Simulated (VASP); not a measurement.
Runs of VASP 6.6.1 on Si2W. The structure is that of space group P6/mmm (No. 191), or close to it. The cells are those of the table. The cell was generated, and may not be a known phase.

| task | cell | k mesh | gap on the mesh (eV) | pressure (GPa) | relaxed volume (Å³/atom) |
| --- | --- | --- | --- | --- | --- |
| relaxation of cell and atoms | relaxed from a = 4.498, b = 4.498, c = 2.684 Å, angles 90.0, 90.0, 120.0°, 3 atoms | 6 × 6 × 6 | none | 0.0 | 15.39 |
| single point | a = 4.537, b = 4.537, c = 2.599 Å, angles 90.0, 90.0, 120.0°, 3 atoms | 12 × 12 × 18 | none | 0.1 | - |
| relaxation of cell and atoms | relaxed from a = 3.752, b = 3.752, c = 4.078 Å, angles 90.0, 90.0, 120.0°, 3 atoms | 6 × 6 × 4 | none | 0.0 | 15.68 |
| single point | a = 3.752, b = 3.752, c = 4.078 Å, angles 90.0, 90.0, 120.0°, 3 atoms | 6 × 6 × 4 | none | (a) | - |
| single point | a = 4.580, b = 4.580, c = 2.541 Å, angles 90.0, 90.0, 120.0°, 3 atoms | 6 × 6 × 6 | none | 0.0 | - |

Alike in all rows: level PBE; potentials or basis VASP PAW PBE potentials, release 64 (Si, W_sv); no spin polarisation; cutoff (eV) 500; smearing gaussian 0.1 eV.

Task: Fill in the values left out.

Result: (a) 82.0.

Caveats: some runs use coarse meshes; spin-orbit coupling is left out, which moves the levels of the heavy elements; a cell axis changed by over 15 % at a fixed basis, so the end point is rough (at least some runs).

A k mesh can miss the band edges, and the runs leave out spin-orbit coupling on W.

A gap of «none» marks levels without a gap at the run's occupations.

Wall time of the runs with 3 atoms in the input: PBE single point (3 runs), 16 to 57 s each; PBE cell relaxation (2 runs), 93 s to 3 min each. They ran on one MPI rank of Intel Xeon (Emerald Rapids) or Intel Xeon 8481C. Launch command: `mpirun -np 1 vasp_std > vasp.out`. The times give a sense of scale, and aren't a controlled comparison. The hosts were shared with other jobs, which can slow a run.
